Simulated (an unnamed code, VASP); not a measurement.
# Zr2Pb3C3: VASP beside the unnamed code

```
Zr Pb C
1.0
     3.63037    0.00000    0.00000
     0.00000    4.69904    0.00000
     0.00000    0.00000    8.61822
Zr Pb C
2 3 3
Direct
  0.00000 0.00000 0.15974
  0.00000 0.00000 0.84026
  0.50000 0.50000 0.24497
  0.50000 0.50000 0.75503
  0.50000 0.00000 0.50000
  0.50000 0.00000 0.00000
  0.00000 0.50000 0.50000
  0.00000 0.50000 0.00000
```

Change from the starting cell: species swapped into the Fe2Pd3Au3 type (Pmmm, No. 47).

Alike in both runs: functional PBE; k mesh 4 × 4 × 2; occupations gaussian, width 0.2 eV; no spin polarisation.

The unnamed code relaxed the structure, and its values are those at the end. VASP's run is a single point on that final structure, the one shown.

|  | VASP | unnamed code |
| --- | --- | --- |
| version | VASP 6.6.1 | unnamed code |
| potentials or method | VASP PAW PBE potentials, release 64 (Zr_sv, Pb_d, C) | scalar-relativistic, plane waves, PAW |
| plane-wave cutoff (eV) | 600 | 420 |
| valence electrons in the cell | 78 | 78 |

|  | VASP | unnamed code | unnamed code less VASP |
| --- | --- | --- | --- |
| gap on the k mesh at the Fermi level (eV) | none | none | - |
| pressure (GPa) | 0.0 | 0.0 | -0.04 |
| rms of the force components (eV/Å) | 0.009 | 0.003 | -0.0056 |

A gap of «none» marks a metal or a gap that the smearing closes. The functional is the same, so the differences come from potentials, cutoffs and numerics.

The k mesh is coarse, so the values compare programs but aren't converged. Spin-orbit coupling is off throughout.

How long it took:

- unnamed code: 119 s of wall time on 1 thread of an Intel Xeon Platinum 8488C (Sapphire Rapids), started by `dft run input.yaml --threads 1 --pin off --max-ram 2560MiB --backend cpu --events-out ev --progress --plain --runs-dir out`.

Each run was timed once on a shared host, so it is rough. The unnamed code's time covers its whole relaxation, of 12 steps. The unnamed code was a development build. These times show the scale of the cost.
